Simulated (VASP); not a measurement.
# Rh (Fm-3m) in VASP: further runs

Aim: see how the results for Rh move with the level of theory and the settings. Levels: PBE, PBEsol, RPBE, LDA. Tasks: elastic constants, density of states, vibrations by perturbation theory.

Everything below comes from runs of VASP 6.6.1. Logs are shortened: lines on timing, memory, paths and dates and some standing lists are left out, and cuts for length are marked.

## (1) The cell of the first run

Symmetry: Fm-3m, No. 225, cubic system. Conventional cell: a = 3.796 Å, b = 3.796 Å, c = 3.796 Å, α = 90.00°, β = 90.00°, γ = 90.00°. Rh (site symmetry m-3m) has 12 Rh at 2.68 Å within 3.5 Å.

## (2) Elastic constants, PBE

The input, INCAR:

```
SYSTEM = Rh
PREC     = Accurate       ! precision mode
ENCUT    = 600            ! plane-wave cutoff, eV
EDIFF    = 1E-8           ! SCF threshold, eV
ISMEAR   = -1             ! smearing method
SIGMA    = 0.05           ! smearing width, eV
LREAL    = .FALSE.        ! projectors in reciprocal space
LASPH    = .TRUE.         ! aspherical terms in the spheres
NELM     = 100            ! most SCF steps
ALGO     = Fast           ! electronic algorithm
ISIF     = 3              ! what is computed and relaxed
LWAVE    = .FALSE.        ! write WAVECAR
LCHARG   = .FALSE.        ! write CHGCAR
GGA      = PE             ! functional
NBANDS   = 14             ! bands
IBRION   = 6              ! ionic algorithm
NFREE    = 2            
POTIM    = 0.015          ! step
NSW      = 1              ! ionic steps
```

The input, KPOINTS:

```
regular mesh
0
G
  9 9 9
  0 0 0
```

The input, POSCAR:

```
Rh
1.0
    0.0000000000      1.8978500000      1.8978500000
    1.8978500000      0.0000000000      1.8978500000
    1.8978500000      1.8978500000      0.0000000000
Rh
1
Direct
    0.0000000000      0.0000000000      0.0000000000
```

Potentials or basis: VASP PAW PBE potentials, release 64 (Rh_pv).

Command:

```bash
$ cat potpaw_PBE.64/Rh_pv/POTCAR > POTCAR
$ mpirun -np 1 vasp_std > vasp.out
```

OUTCAR:

```text
SYSTEM = Rh
   PREC = Accurate
   ENCUT = 600
   EDIFF = 1E-8
   ISMEAR = -1
   LREAL = .FALSE.
   LASPH = .TRUE.
   NELM = 100
   ISIF = 3
   GGA = PE
   IBRION = 6
   NFREE = 2
   POTIM = 0.015
   NSW = 1

 ion  position               nearest neighbor table
   1  0.000  0.000  0.000-

  LATTYP: Found a face centered cubic cell.
 ALAT       =     3.7957000000

  Lattice vectors:

 A1 = (   0.0000000000,   1.8978500000,   1.8978500000)
 A2 = (   1.8978500000,   0.0000000000,   1.8978500000)
 A3 = (   1.8978500000,   1.8978500000,   0.0000000000)

Analysis of symmetry for initial positions (statically):
[... 33 lines left out ...]
                                     Primitive cell

  volume of cell :      13.6715

  direct lattice vectors                    reciprocal lattice vectors
     0.000000000  1.897850000  1.897850000    -0.263456016  0.263456016  0.263456016
     1.897850000  0.000000000  1.897850000     0.263456016 -0.263456016  0.263456016
     1.897850000  1.897850000  0.000000000     0.263456016  0.263456016 -0.263456016

  length of vectors
     2.683965209  2.683965209  2.683965209     0.456319205  0.456319205  0.456319205

  position of ions in fractional coordinates (direct lattice)
     0.000000000  0.000000000  0.000000000

  ion indices of the primitive-cell ions
   primitive index   ion index
                 1           1

----------------------------------------------------------------------------------------

 KPOINTS: regular mesh

Automatic generation of k-mesh.
 Grid dimensions read from file:
 generate k-points for:    9    9    9

 Generating k-lattice:

  Cartesian coordinates                     Fractional coordinates (reciprocal lattice)
    -0.029272891  0.029272891  0.029272891     0.111111111  0.000000000  0.000000000
     0.029272891 -0.029272891  0.029272891     0.000000000  0.111111111  0.000000000
     0.029272891  0.029272891 -0.029272891     0.000000000  0.000000000  0.111111111

  Length of vectors
     0.050702134  0.050702134  0.050702134

  Shift w.r.t. Gamma in fractional coordinates (k-lattice)
     0.000000000  0.000000000  0.000000000

 Subroutine IBZKPT returns following result:
 ===========================================

 Found     35 irreducible k-points:

 Following reciprocal coordinates:
            Coordinates               Weight
  0.000000  0.000000  0.000000      1.000000
  0.111111  0.000000  0.000000      8.000000
  0.222222  0.000000  0.000000      8.000000
  0.333333  0.000000  0.000000      8.000000
  0.444444  0.000000  0.000000      8.000000
  0.111111  0.111111  0.000000      6.000000
[... 16 lines left out ...]
 -0.333333  0.333333  0.000000     12.000000
  0.444444  0.444444  0.000000      6.000000
 [... further k-points ...]
   k-points           NKPTS =     35   k-points in BZ     NKDIM =     35   number of bands    NBANDS=     14
   number of dos      NEDOS =    301   number of ions     NIONS =      1
   total plane-waves  NPLWV =  13824
   dimension x,y,z NGX =    24 NGY =   24 NGZ =   24
   dimension x,y,z NGXF=    48 NGYF=   48 NGZF=   48
   ions per type =               1
   NGX,Y,Z   is equivalent  to a cutoff of  14.87, 14.87, 14.87 a.u.
   NGXF,Y,Z  is equivalent  to a cutoff of  29.73, 29.73, 29.73 a.u.
 SYSTEM =  Rh
   PREC   = accura    normal or accurate (medium, high low for compatibility)
   ISTART =      0    job   : 0-new  1-cont  2-samecut
   ICHARG =      2    charge: 1-file 2-atom 10-const
   ISPIN  =      1    spin polarized calculation?
   LNONCOLLINEAR =      F non collinear calculations
   LSORBIT =      F    spin-orbit coupling
   LASPH  =      T    aspherical Exc in radial PAW
   ENCUT  =  600.0 eV  44.10 Ry    6.64 a.u.   5.36  5.36  5.36*2*pi/ulx,y,z
[... 47 lines left out ...]
  ext. energy  EPLUGINS =         0.00000000
  ---------------------------------------------------
  free energy    TOTEN  =        -7.24711121 eV

  energy without entropy =       -7.23750566  energy(sigma->0) =       -7.24230843

------------------------ aborting loop because EDIFF is reached ----------------------------------------

  FORCE on cell =-STRESS in cart. coord.  units (eV):
  Direction    XX          YY          ZZ          XY          YZ          ZX
  --------------------------------------------------------------------------------------
  -------------------------------------------------------------------------------------
  Total        0.6358948      0.6358948      0.6358948      0.0000000      0.0000000     -0.0000000
  in kB       74.5212658     74.5212658     74.5212658      0.0000000      0.0000000     -0.0000000
  external PRESSURE =      74.5212658 kB  Pullay stress =       0.0000000 kB
[... 86 lines left out ...]
  FREE ENERGIE OF THE ION-ELECTRON SYSTEM (eV)
  ---------------------------------------------------
  free  energy   TOTEN  =        -7.2328168548 eV

  energy  without entropy=       -7.2233972450  energy(sigma->0) =       -7.22810705

[... ionic steps 4 to 12 ...]

--------------------------------------- Ionic step       13  -------------------------------------------

 number of electron      15.0000002 magnetization

------------------------ aborting loop because EDIFF is reached ----------------------------------------
[... 65 lines left out ...]
--------------------------------------- Ionic step       15  -------------------------------------------

 number of electron      15.0000001 magnetization

 Free energy of the ion-electron system (eV)
  ---------------------------------------------------
  ext. energy  EPLUGINS =         0.00000000
  ---------------------------------------------------
  free energy    TOTEN  =        -7.24711108 eV

  energy without entropy =       -7.23750683  energy(sigma->0) =       -7.24230896

 E-fermi :  11.9352     XC(G=0): -14.0700

 val. band max:       11.8768764149   @ k =   0.3333   0.2222   0.0000
 cond. band min:      11.9400913844   @ k =  -0.3333   0.3333   0.0000
 fundamental gap:      0.0632149695
 Fermi energy:        11.9352027298

 k-point     1 :       0.0000    0.0000    0.0000
  band No.  band energies     occupation
      1     -34.3963      2.00000
      2     -34.3963      2.00000
      3     -34.3963      2.00000
      4       4.0073      2.00000
      5       8.8981      2.00000
      6       8.8981      2.00000
      7       8.8981      2.00000
      8      10.9933      2.00000
      9      10.9933      2.00000
     10      28.0098      0.00000
     11      32.4908      0.00000
     12      33.4882      0.00000
     13      33.4882      0.00000
     14      33.4882      0.00000
[... 377 lines left out ...]
      1     -35.0782      2.00000
      2     -34.6617      2.00000
      3     -34.6617      2.00000
      4       5.7205      2.00000
      5       6.0793      2.00000
      6      12.4854      0.00003
      7      12.8000      0.00000
      8      12.8000      0.00000
      9      14.6244      0.00000
     10      25.1350      0.00000
     11      25.7374      0.00000
     12      25.7374      0.00000
     13      32.4838      0.00000
     14      35.0004      0.00000

 [... further k-points ...]
[... 5 lines left out ...]
  --------------------------------------------------------------------------------------
  -------------------------------------------------------------------------------------
  Total        0.6286714      0.6286714      0.6286714      0.0000000      0.0000000      0.0000000
  in kB       73.6747471     73.6747471     73.6747471      0.0000000      0.0000000      0.0000000
  external PRESSURE =      73.6747471 kB  Pullay stress =       0.0000000 kB
[... 16 lines left out ...]
  FREE ENERGIE OF THE ION-ELECTRON SYSTEM (eV)
  ---------------------------------------------------
  free  energy   TOTEN  =        -7.2471110847 eV

  energy  without entropy=       -7.2375068308  energy(sigma->0) =       -7.24230896

 INTERNAL STRAIN TENSORS FROM STRAINED CELLS
 ============================================

 INTERNAL STRAIN TENSOR FOR ION    1 for displacements in x,y,z  (eV/Angst):
          X           Y           Z          XY          YZ          ZX
  --------------------------------------------------------------------------------
  x     0.00000    -0.00000     0.00000    -0.00000     0.00000    -0.00000
  y    -0.00000     0.00000    -0.00000    -0.00000    -0.00000     0.00000
  z     0.00000     0.00000    -0.00000     0.00000    -0.00000    -0.00000

 INTERNAL STRAIN TENSORS FROM DISPLACED ATOMS
 ============================================

 INTERNAL STRAIN TENSOR FOR ION    1 for displacements in x,y,z  (eV/Angst):
          X           Y           Z          XY          YZ          ZX
  --------------------------------------------------------------------------------
  x     0.00000     0.00000     0.00000     0.00000     0.00000     0.00000
  y     0.00000     0.00000     0.00000     0.00000     0.00000     0.00000
  z     0.00000     0.00000     0.00000     0.00000     0.00000     0.00000

 Eigenvectors and eigenvalues of the dynamical matrix
 ----------------------------------------------------

   1 f/i=    0.000000 THz     0.000000 2PiTHz    0.000000 cm-1     0.000000 meV
             X         Y         Z           dx          dy          dz
      0.000000  0.000000  0.000000     0.549074    0.835774    0.000000

   2 f/i=    0.000000 THz     0.000000 2PiTHz    0.000000 cm-1     0.000000 meV
             X         Y         Z           dx          dy          dz
      0.000000  0.000000  0.000000     0.000000    0.000000    1.000000

   3 f/i=    0.000000 THz     0.000000 2PiTHz    0.000000 cm-1     0.000000 meV
             X         Y         Z           dx          dy          dz
      0.000000  0.000000  0.000000    -0.835774    0.549074    0.000000

--------------------------------------------------------------------------------------------------------

 ELASTIC MODULI CONTR FROM IONIC RELAXATION (kBar)
 Direction    XX          YY          ZZ          XY          YZ          ZX
 --------------------------------------------------------------------------------
 XX           0.0000      0.0000      0.0000      0.0000      0.0000      0.0000
 YY           0.0000      0.0000      0.0000      0.0000      0.0000      0.0000
 ZZ           0.0000      0.0000      0.0000      0.0000      0.0000      0.0000
 XY           0.0000      0.0000      0.0000      0.0000      0.0000      0.0000
 YZ           0.0000      0.0000      0.0000      0.0000      0.0000      0.0000
 ZX           0.0000      0.0000      0.0000      0.0000      0.0000      0.0000
 --------------------------------------------------------------------------------

 TOTAL ELASTIC MODULI (kBar)
 Direction    XX          YY          ZZ          XY          YZ          ZX
 --------------------------------------------------------------------------------
 XX        4741.9158   1962.3729   1962.3729      0.0000      0.0000     -0.0000
 YY        1962.3729   4741.9158   1962.3729     -0.0000      0.0000      0.0000
 ZZ        1962.3729   1962.3729   4741.9158      0.0000      0.0000     -0.0000
 XY           0.0000     -0.0000      0.0000   2189.4211      0.0000      0.0000
 YZ           0.0000      0.0000      0.0000      0.0000   2189.4211     -0.0000
 ZX          -0.0000      0.0000     -0.0000      0.0000     -0.0000   2189.4211
 --------------------------------------------------------------------------------
```

It took 5.5 min on 1 thread of Intel Xeon 6975P-C, shared host; peak memory 0.21 GiB.

Results:

| Quantity | Value |
| --- | --- |
| Elastic constants C11, C12, C44 | 482, 204, 219 GPa |
| Voigt bulk modulus | 296 GPa |

Elastic tensor in Voigt notation (GPa, in the Cartesian axes of the cell as first typed):
```
482 204 204   0   0   0
204 482 204   0   0   0
204 204 482   0   0   0
  0   0   0 219   0   0
  0   0   0   0 219   0
  0   0   0   0   0 219
```

Clamped-ion elastic tensor (GPa):
```
482 204 204   0   0   0
204 482 204   0   0   0
204 204 482   0   0   0
  0   0   0 219   0   0
  0   0   0   0 219   0
  0   0   0   0   0 219
```

Pressure term: the cell is under a pressure of 7.5 GPa, the mean of the first three numbers on the first "in kB" line of OUTCAR. By convention, VASP's IBRION = 6 tables give the curvature of the energy in logarithmic strain, while the moduli and stability follow from the slopes of stress against strain. In a stressed cell the two differ by the pressure in the nine constants of the upper-left block (C11, C12, …, C33). So 7.5 GPa was added to those nine, and the others, such as C44, are unchanged. That makes C11 482 GPa in place of 474, and the Voigt bulk modulus 296 GPa in place of 289. The table in the OUTCAR excerpt is as VASP printed it.

Caveat: the cell is under stress, which shifts elastic constants.

## (3) Elastic constants, PBEsol

The input, INCAR:

```
SYSTEM = Rh
PREC = Accurate
ENCUT = 600
EDIFF = 1E-8
ISMEAR = -1
SIGMA = 0.05
LREAL = .FALSE.
LASPH = .TRUE.
NELM = 80
ALGO = Normal
ISIF = 3
LWAVE = .FALSE.
LCHARG = .TRUE.
GGA = PS
NBANDS = 14
IBRION = 6
NFREE = 2
POTIM = 0.015
NSW = 1
```

KPOINTS is that of step 2.

POSCAR is that of step 2.

Potentials or basis: VASP PAW PBE potentials, release 64 (Rh_pv).

Command:

```bash
$ cat potpaw_PBE.64/Rh_pv/POTCAR > POTCAR
$ mpirun -np 1 vasp_std > vasp.out
```

OUTCAR:

```text
SYSTEM = Rh
   PREC = Accurate
   ENCUT = 600
   EDIFF = 1E-8
   ISMEAR = -1
   LREAL = .FALSE.
   LASPH = .TRUE.
   NELM = 80
   ISIF = 3
   GGA = PS
   IBRION = 6
   NFREE = 2
   POTIM = 0.015
   NSW = 1

 ion  position               nearest neighbor table
   1  0.000  0.000  0.000-

  LATTYP: Found a face centered cubic cell.
 ALAT       =     3.7957000000

  Lattice vectors:

 A1 = (   0.0000000000,   1.8978500000,   1.8978500000)
 A2 = (   1.8978500000,   0.0000000000,   1.8978500000)
 A3 = (   1.8978500000,   1.8978500000,   0.0000000000)

Analysis of symmetry for initial positions (statically):
[... 33 lines left out ...]
                                     Primitive cell

  volume of cell :      13.6715
[... 777 lines left out ...]
  x    -0.00000     0.00000    -0.00000    -0.00000     0.00000    -0.00000
  y     0.00000    -0.00000     0.00000     0.00000    -0.00000     0.00000
  z     0.00000    -0.00000    -0.00000     0.00000     0.00000    -0.00000

 INTERNAL STRAIN TENSORS FROM DISPLACED ATOMS
 ============================================

 INTERNAL STRAIN TENSOR FOR ION    1 for displacements in x,y,z  (eV/Angst):
          X           Y           Z          XY          YZ          ZX
  --------------------------------------------------------------------------------
  x     0.00000     0.00000     0.00000     0.00000     0.00000     0.00000
  y     0.00000     0.00000     0.00000     0.00000     0.00000     0.00000
  z     0.00000     0.00000     0.00000     0.00000     0.00000     0.00000

 Eigenvectors and eigenvalues of the dynamical matrix
 ----------------------------------------------------

   1 f/i=    0.000000 THz     0.000000 2PiTHz    0.000000 cm-1     0.000000 meV
             X         Y         Z           dx          dy          dz
      0.000000  0.000000  0.000000     0.393919   -0.919145    0.000000

   2 f/i=    0.000000 THz     0.000000 2PiTHz    0.000000 cm-1     0.000000 meV
             X         Y         Z           dx          dy          dz
      0.000000  0.000000  0.000000    -0.919145   -0.393919    0.000000

   3 f/i=    0.000000 THz     0.000000 2PiTHz    0.000000 cm-1     0.000000 meV
             X         Y         Z           dx          dy          dz
      0.000000  0.000000  0.000000     0.000000    0.000000    1.000000

--------------------------------------------------------------------------------------------------------

 ELASTIC MODULI CONTR FROM IONIC RELAXATION (kBar)
 Direction    XX          YY          ZZ          XY          YZ          ZX
 --------------------------------------------------------------------------------
 XX           0.0000      0.0000      0.0000      0.0000      0.0000      0.0000
 YY           0.0000      0.0000      0.0000      0.0000      0.0000      0.0000
 ZZ           0.0000      0.0000      0.0000      0.0000      0.0000      0.0000
 XY           0.0000      0.0000      0.0000      0.0000      0.0000      0.0000
 YZ           0.0000      0.0000      0.0000      0.0000      0.0000      0.0000
 ZX           0.0000      0.0000      0.0000      0.0000      0.0000      0.0000
 --------------------------------------------------------------------------------

 TOTAL ELASTIC MODULI (kBar)
 Direction    XX          YY          ZZ          XY          YZ          ZX
 --------------------------------------------------------------------------------
 XX        4717.3484   1866.6739   1866.6739      0.0000      0.0000     -0.0000
 YY        1866.6739   4717.3484   1866.6739      0.0000      0.0000      0.0000
 ZZ        1866.6739   1866.6739   4717.3484      0.0000      0.0000      0.0000
 XY           0.0000      0.0000      0.0000   2160.1778     -0.0000      0.0000
 YZ           0.0000      0.0000      0.0000     -0.0000   2160.1778      0.0000
 ZX          -0.0000      0.0000      0.0000      0.0000      0.0000   2160.1778
 --------------------------------------------------------------------------------
```

stdout:

```text
POSCAR found type information on POSCAR Rh
 POSCAR found :  1 types and       1 ions
 scaLAPACK will be used
 -----------------------------------------------------------------------------
|                                                                             |
|                                                                             |
|     You enforced a specific xc type in the INCAR file but a different       |
|     I HOPE YOU KNOW WHAT YOU ARE DOING!                                     |
|                                                                             |
 -----------------------------------------------------------------------------

 LDA part: xc-table for (Slater+PW92), standard interpolation
 POSCAR, INCAR and KPOINTS ok, starting setup
 FFT: planning ... GRIDC
 FFT: planning ... GRID_SOFT
 FFT: planning ... GRID
 WAVECAR not read
 entering main loop
 Found     1 degrees of freedom:
 Adding 6 more for cell shape distortion
 Finite differences POTIM= 0.01500 DOF=   7
 bond charge predicted
 Finite differences progress:
 bond charge predicted
 Finite differences progress:
 bond charge predicted
 Finite differences progress:
 bond charge predicted
 Finite differences progress:
 bond charge predicted
 Finite differences progress:
 bond charge predicted
 Finite differences progress:
 bond charge predicted
 Finite differences progress:
 bond charge predicted
 Finite differences progress:
 bond charge predicted
 Finite differences progress:
 bond charge predicted
 Finite differences progress:
 bond charge predicted
 Finite differences progress:
 bond charge predicted
 Finite differences progress:
 bond charge predicted
 Finite differences progress:
 bond charge predicted
 Finite differences progress:
```

It used 170 s of CPU time on 1 thread of Intel Xeon 6975P-C, on a shared host.

Results:

| Quantity | Value |
| --- | --- |
| Elastic constants C11, C12, C44 | 468, 183, 216 GPa |
| Voigt bulk modulus | 278 GPa |

Elastic tensor in Voigt notation (GPa, in the Cartesian axes of the cell as first typed):
```
468 183 183   0   0   0
183 468 183   0   0   0
183 183 468   0   0   0
  0   0   0 216   0   0
  0   0   0   0 216   0
  0   0   0   0   0 216
```

Clamped-ion elastic tensor (GPa):
```
468 183 183   0   0   0
183 468 183   0   0   0
183 183 468   0   0   0
  0   0   0 216   0   0
  0   0   0   0 216   0
  0   0   0   0   0 216
```

Pressure term: here the cell is under a tension of 3.7 GPa (a pressure of −3.7 GPa), so 3.7 GPa was taken from the nine constants of the upper-left block (C11, C12, …, C33). That makes C11 468 GPa in place of 472, and the Voigt bulk modulus 278 GPa in place of 282. The table in the OUTCAR excerpt is as VASP printed it.

Caveat: the cell is under stress, which shifts elastic constants; the PAW data sets were made with another functional, which shifts forces and pressure a little.

(Continued in part 2 of 2.)
